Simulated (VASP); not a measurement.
# Ti3C (Pmm2) in VASP: single point with PBE

Aim: the single point of Ti3C with PBE.

Program: VASP 6.6.1. These are calculated values, not measurements. Logs are shortened: lines on timing, memory, paths and dates and some standing lists are left out, and cuts for length are marked.

### Step 1. The cell of the first run

Symmetry: Pmm2, No. 25, orthorhombic system. The conventional cell has a = 3.321 Å, b = 3.349 Å, c = 4.862 Å, α = 90.00°, β = 90.00°, γ = 90.00°. Within 3.4 Å of Ti (site symmetry mm2) lie 12 Ti at 2.48 to 3.35 Å and 4 C at 2.80 to 3.09 Å. Within 3.4 Å of Ti (site symmetry mm2) lie 4 C at 2.41 Å and 12 Ti at 2.57 to 3.35 Å. Within 3.0 Å of Ti (site symmetry mm2) lie 2 C at 2.24 Å and 6 Ti at 2.48 to 2.57 Å. Within 3.1 Å of C (site symmetry mm2) lie 10 Ti at 2.24 to 3.09 Å.

The cell was generated, and may not be a known phase.

### Step 2. Single point, PBE

Input file INCAR:

```
  ALGO = Normal
  EDIFF = 1E-6
  ENCUT = 600
  GGA = PE
  GGA_COMPAT = F
  ISIF = 2
  ISMEAR = 0
  LASPH = T
  LCHARG = F
  LREAL = F
  LWAVE = F
  NBANDS = 28
  NELM = 120
  PREC = Accurate
  SIGMA = 0.2
```

Input file KPOINTS:

```
k-points
0
Gamma
  7 4 4
```

Input file POSCAR:

```
Ti3C
1.0
    3.3207950670      0.0000000000      0.0000000000
    0.0000000000      3.3485442344      0.0000000000
    0.0000000000      0.0000000000      4.8615192487
Ti C
3 1
Direct
    0.0000000000      0.0000000000      0.7035549528
    0.0000000000      0.5000000000      0.2658167174
    0.5000000000      0.5000000000      0.8628297780
    0.5000000000      0.0000000000      0.1677975718
```

Potentials or basis: VASP PAW PBE potentials, release 64 (Ti_sv, C).

Started as:

```console
cat potpaw_PBE.64/Ti_sv/POTCAR potpaw_PBE.64/C/POTCAR > POTCAR
mpirun -np 1 vasp_std > vasp.out
```

OUTCAR:

```text
EDIFF = 1E-6
   ENCUT = 600
   GGA = PE
   ISIF = 2
   ISMEAR = 0
   LASPH = T
   LREAL = F
   NELM = 120
   PREC = Accurate

 ion  position               nearest neighbor table
   1  0.000  0.000  0.704-   3 2.48   3 2.48   3 2.48   3 2.48   2 2.71   2 2.71
   2  0.000  0.500  0.266-   4 2.41   4 2.41   4 2.41   4 2.41   3 2.57   3 2.57   1 2.71   1 2.71

   3  0.500  0.500  0.863-   4 2.24   4 2.24   1 2.48   1 2.48   1 2.48   1 2.48   2 2.57   2 2.57

   4  0.500  0.000  0.168-   3 2.24   3 2.24   2 2.41   2 2.41   2 2.41   2 2.41

  LATTYP: Found a simple orthorhombic cell.
 ALAT       =     3.3207950670
 B/A-ratio  =     1.0083561818
 C/A-ratio  =     1.4639624399

  Lattice vectors:

 A1 = (   3.3207950670,   0.0000000000,   0.0000000000)
 A2 = (   0.0000000000,   3.3485442344,   0.0000000000)
 A3 = (   0.0000000000,   0.0000000000,   4.8615192487)

Analysis of symmetry for initial positions (statically):
=====================================================================
 Subroutine PRICEL returns:
 Original cell was already a primitive cell.

 Routine SETGRP: Setting up the symmetry group for a
 simple orthorhombic supercell.

 Subroutine GETGRP returns: Found  4 space group operations
 (whereof  4 operations were pure point group operations)
 out of a pool of  8 trial point group operations.

The static configuration has the point symmetry C_2v.

Analysis of symmetry for dynamics (positions and initial velocities):
=====================================================================
 Subroutine PRICEL returns:
 Original cell was already a primitive cell.

 Routine SETGRP: Setting up the symmetry group for a
 simple orthorhombic supercell.

 Subroutine GETGRP returns: Found  4 space group operations
 (whereof  4 operations were pure point group operations)
 out of a pool of  8 trial point group operations.

The dynamic configuration has the point symmetry C_2v.

 Subroutine INISYM returns: Found  4 space group operations
 (whereof  4 operations are pure point group operations),
 and found     1 'primitive' translations

----------------------------------------------------------------------------------------

                                     Primitive cell

  volume of cell :      54.0593

  direct lattice vectors                    reciprocal lattice vectors
     3.320795067  0.000000000  0.000000000     0.301132705  0.000000000  0.000000000
     0.000000000  3.348544234  0.000000000     0.000000000  0.298637238  0.000000000
     0.000000000  0.000000000  4.861519249     0.000000000  0.000000000  0.205697015

  length of vectors
     3.320795067  3.348544234  4.861519249     0.301132705  0.298637238  0.205697015

  position of ions in fractional coordinates (direct lattice)
     0.000000000  0.000000000  0.703554953
     0.000000000  0.500000000  0.265816717
     0.500000000  0.500000000  0.862829778
     0.500000000  0.000000000  0.167797572

  ion indices of the primitive-cell ions
   primitive index   ion index
                 1           1
                 2           2
                 3           3
                 4           4

----------------------------------------------------------------------------------------

 KPOINTS: k-points

Automatic generation of k-mesh.
 Grid dimensions read from file:
 generate k-points for:    7    4    4

 Generating k-lattice:

  Cartesian coordinates                     Fractional coordinates (reciprocal lattice)
     0.043018958  0.000000000  0.000000000     0.142857143  0.000000000  0.000000000
     0.000000000  0.074659309  0.000000000     0.000000000  0.250000000  0.000000000
     0.000000000  0.000000000  0.051424254     0.000000000  0.000000000  0.250000000

  Length of vectors
     0.043018958  0.074659309  0.051424254

  Shift w.r.t. Gamma in fractional coordinates (k-lattice)
     0.000000000  0.000000000  0.000000000

 Subroutine IBZKPT returns following result:
 ===========================================

 Found     36 irreducible k-points:

 Following reciprocal coordinates:
            Coordinates               Weight
  0.000000  0.000000  0.000000      1.000000
  0.142857  0.000000  0.000000      2.000000
  0.285714  0.000000  0.000000      2.000000
  0.428571  0.000000  0.000000      2.000000
  0.000000  0.250000  0.000000      2.000000
  0.142857  0.250000  0.000000      4.000000
[... 16 lines left out ...]
  0.285714  0.500000  0.250000      4.000000
  0.428571  0.500000  0.250000      4.000000
 [... further k-points ...]
   k-points           NKPTS =     36   k-points in BZ     NKDIM =     36   number of bands    NBANDS=     28
   number of dos      NEDOS =    301   number of ions     NIONS =      4
   total plane-waves  NPLWV =  31360
   dimension x,y,z NGX =    28 NGY =   28 NGZ =   40
   dimension x,y,z NGXF=    56 NGYF=   56 NGZF=   80
   ions per type =               3   1
   NGX,Y,Z   is equivalent  to a cutoff of  14.02, 13.90, 13.68 a.u.
   NGXF,Y,Z  is equivalent  to a cutoff of  28.03, 27.80, 27.36 a.u.
 SYSTEM =  unknown system
   PREC   = accura    normal or accurate (medium, high low for compatibility)
   ISTART =      0    job   : 0-new  1-cont  2-samecut
   ICHARG =      2    charge: 1-file 2-atom 10-const
   ISPIN  =      1    spin polarized calculation?
   LNONCOLLINEAR =      F non collinear calculations
   LSORBIT =      F    spin-orbit coupling
   LASPH  =      T    aspherical Exc in radial PAW
   ENCUT  =  600.0 eV  44.10 Ry    6.64 a.u.   6.63  6.69  9.71*2*pi/ulx,y,z
   NELM   =    120;   NELMIN=  2; NELMDL= -5     # of ELM steps
   EDIFF  = 0.1E-05   stopping-criterion for ELM
   LREAL  =      F    real-space projection
   EDIFFG = 0.1E-04   stopping-criterion for IOM
   NSW    =      0    number of steps for IOM
   IBRION =     -1    ionic relax: 0-MD 1-quasi-New 2-CG
   NFREE  =      0    steps in history (QN), initial steepest desc. (CG)
   ISIF   =      2    stress and relaxation
   ISYM   =      2    0-nonsym 1-usesym 2-fastsym
   POTIM  = 0.5000    time-step for ionic-motion
   TEBEG  =    0.0;   TEEND  =   0.0 temperature during run
   PSTRESS=    0.0 pullay stress
   NELECT =      40.0000    total number of electrons
   NUPDOWN=      -1.0000    fix difference up-down
   EMIN   =  10.00;   EMAX   =-10.00  energy-range for DOS
   EFERMI =   0.00;   METHOD = LEGACY
   ISMEAR =     0;   SIGMA  =   0.20  broadening in eV -4-tet -1-fermi 0-gaus
   EFERMI_NEDOS =   21; number of points for ismear=-14 and -15
   IALGO  =     38    algorithm
   IMIX   =      4    mixing-type and parameters
     AMIX     =   0.40;   BMIX     =  1.00
     AMIX_MAG =   1.60;   BMIX_MAG =  1.00
  volume/ion in A,a.u.               =      13.51        91.20
  Fermi-wavevector in a.u.,A,eV,Ry     =   1.480715  2.798145 29.831000  2.192517
  Thomas-Fermi vector in A             =   2.594715
   LORBIT       =      0    0 simple, 1 ext, 2 COOP (PROOUT), +10 PAW based schemes
   GGA     = PE    functional components
   LHFCALC =     F    Hartree Fock is set to
   AEXX    =    0.0000 exact exchange contribution
   IVDW    =     0    specifies the selected vdW correction
   LEPSILON=     F    determine dielectric tensor
   LRPA    =     F    only Hartree local field effects (RPA)
 non-spin polarized calculation
 Gauss-broadening in eV      SIGMA  =   0.20
  energy-cutoff  :      600.00
  volume of cell :       54.06
 maximum number of plane-waves:      1824
 NGX is ok and might be reduce to    28

 number of electron      40.0000001 magnetization

 Free energy of the ion-electron system (eV)
  ---------------------------------------------------
  ext. energy  EPLUGINS =         0.00000000
  ---------------------------------------------------
  free energy    TOTEN  =       -31.69213062 eV

  energy without entropy =      -31.65336613  energy(sigma->0) =      -31.67274838

 E-fermi :   8.9688     XC(G=0): -11.9936

 val. band max:        8.9592195074   @ k =   0.2857   0.5000   0.0000
 cond. band min:       9.0052421398   @ k =   0.4286   0.0000   0.0000
 fundamental gap:      0.0460226324
 Fermi energy:         8.9688198154

 k-point     1 :       0.0000    0.0000    0.0000
  band No.  band energies     occupation
      1     -47.9068      2.00000
      2     -47.5514      2.00000
      3     -47.0436      2.00000
      4     -24.3691      2.00000
      5     -24.2808      2.00000
      6     -24.2275      2.00000
[... 20 lines left out ...]
     27      12.2553      0.00000
     28      12.3513      0.00000

 k-point     2 :       0.1429    0.0000    0.0000
  band No.  band energies     occupation
      1     -47.9015      2.00000
      2     -47.5346      2.00000
      3     -47.0624      2.00000
      4     -24.4094      2.00000
      5     -24.2608      2.00000
      6     -24.1960      2.00000
[... 20 lines left out ...]
     27      12.1057      0.00000
     28      12.1262      0.00000

 k-point     3 :       0.2857    0.0000    0.0000
  band No.  band energies     occupation
      1     -47.8900      2.00000
      2     -47.4893      2.00000
      3     -47.1114      2.00000
      4     -24.4413      2.00000
      5     -24.2891      2.00000
      6     -24.1332      2.00000
[... 20 lines left out ...]
     27      12.3867      0.00000
     28      12.4291      0.00000

 k-point     4 :       0.4286    0.0000    0.0000
  band No.  band energies     occupation
      1     -47.8812      2.00000
      2     -47.4402      2.00000
      3     -47.1629      2.00000
      4     -24.4364      2.00000
      5     -24.3373      2.00000
      6     -24.0966      2.00000
[... 20 lines left out ...]
     27      12.3359      0.00000
     28      12.5117      0.00000

 k-point     5 :       0.0000    0.2500    0.0000
  band No.  band energies     occupation
      1     -47.8954      2.00000
      2     -47.5043      2.00000
      3     -47.0939      2.00000
      4     -24.4059      2.00000
      5     -24.2224      2.00000
      6     -24.1866      2.00000
[... 20 lines left out ...]
     27      12.3699      0.00000
     28      12.6550      0.00000

 k-point     6 :       0.1429    0.2500    0.0000
  band No.  band energies     occupation
      1     -47.8912      2.00000
      2     -47.4927      2.00000
      3     -47.1053      2.00000
      4     -24.3816      2.00000
      5     -24.2843      2.00000
      6     -24.1747      2.00000
[... 463 lines left out ...]
      5     -24.2988      2.00000
      6     -24.1751      2.00000
[... 20 lines left out ...]
     27      12.1628      0.00000
     28      12.4588      0.00000

 k-point    22 :       0.1429    0.5000    0.2500
  band No.  band energies     occupation
      1     -47.8806      2.00000
      2     -47.4365      2.00000
      3     -47.1628      2.00000
      4     -24.3447      2.00000
      5     -24.2996      2.00000
      6     -24.2057      2.00000
[... 20 lines left out ...]
     27      12.0947      0.00000
     28      12.1840      0.00000

 k-point    23 :       0.2857    0.5000    0.2500
  band No.  band energies     occupation
      1     -47.8734      2.00000
      2     -47.4321      2.00000
      3     -47.1622      2.00000
      4     -24.4292      2.00000
      5     -24.3310      2.00000
      6     -24.2684      2.00000
[... 20 lines left out ...]
     27      11.8435      0.00000
     28      12.0422      0.00000

 k-point    24 :       0.4286    0.5000    0.2500
  band No.  band energies     occupation
      1     -47.8675      2.00000
      2     -47.4285      2.00000
      3     -47.1617      2.00000
      4     -24.5083      2.00000
      5     -24.4121      2.00000
      6     -24.3261      2.00000
[... 20 lines left out ...]
     27      11.7885      0.00000
     28      11.8493      0.00000

 [... further k-points ...]
[... 5 lines left out ...]
  --------------------------------------------------------------------------------------
  -------------------------------------------------------------------------------------
  Total        0.1711395     -0.1293387      0.0812326      0.0000000      0.0000000      0.0000000
  in kB        5.0721352     -3.8332658      2.4075239      0.0000000      0.0000000      0.0000000
  external PRESSURE =       1.2154644 kB  Pullay stress =       0.0000000 kB

 VOLUME and BASIS-vectors are now :
 -----------------------------------------------------------------------------
  energy-cutoff  :      600.00
  volume of cell :       54.06
      direct lattice vectors                 reciprocal lattice vectors
     3.320795067  0.000000000  0.000000000     0.301132705  0.000000000  0.000000000
     0.000000000  3.348544234  0.000000000     0.000000000  0.298637238  0.000000000
     0.000000000  0.000000000  4.861519249     0.000000000  0.000000000  0.205697015

 POSITION                                       TOTAL-FORCE (eV/Angst)
 -----------------------------------------------------------------------------------
      0.00000      0.00000      3.42035         0.000000      0.000000      0.010781
      0.00000      1.67427      1.29227         0.000000      0.000000      0.051576
      1.66040      1.67427      4.19466         0.000000      0.000000     -0.065931
      1.66040      0.00000      0.81575         0.000000      0.000000      0.003575
 -----------------------------------------------------------------------------------
    total drift:                                0.000000     -0.000000     -0.000219

  FREE ENERGIE OF THE ION-ELECTRON SYSTEM (eV)
  ---------------------------------------------------
  free  energy   TOTEN  =       -31.6921306193 eV

  energy  without entropy=      -31.6533661332  energy(sigma->0) =      -31.67274838
```

Wall time 82 s (1 thread of Intel Xeon (Emerald Rapids), shared host); peak memory 0.21 GiB.

Results:

| Item | Value |
| --- | --- |
| Free energy | -31.6921 eV |
| Pressure | 0.1 GPa |
| Largest force | 0.066 eV/Å |
| Band gap on the k mesh | zero (bands 20 and 21 overlap by 0.75 eV) |

Forces on the atoms (eV/Å):
```
Ti   0.000  0.000  0.011
Ti   0.000  0.000  0.052
Ti   0.000  0.000 -0.066
C    0.000  0.000  0.004
```

Stress tensor (GPa, compression positive):
```
 0.51  0.00  0.00
 0.00 -0.38  0.00
 0.00  0.00  0.24
```

Caveat: the k points lie up to 0.47 Å⁻¹ apart, too coarse for converged energies and pressures of a metal.

The gap in the log of VASP goes by the Fermi energy; the results here count the filled bands.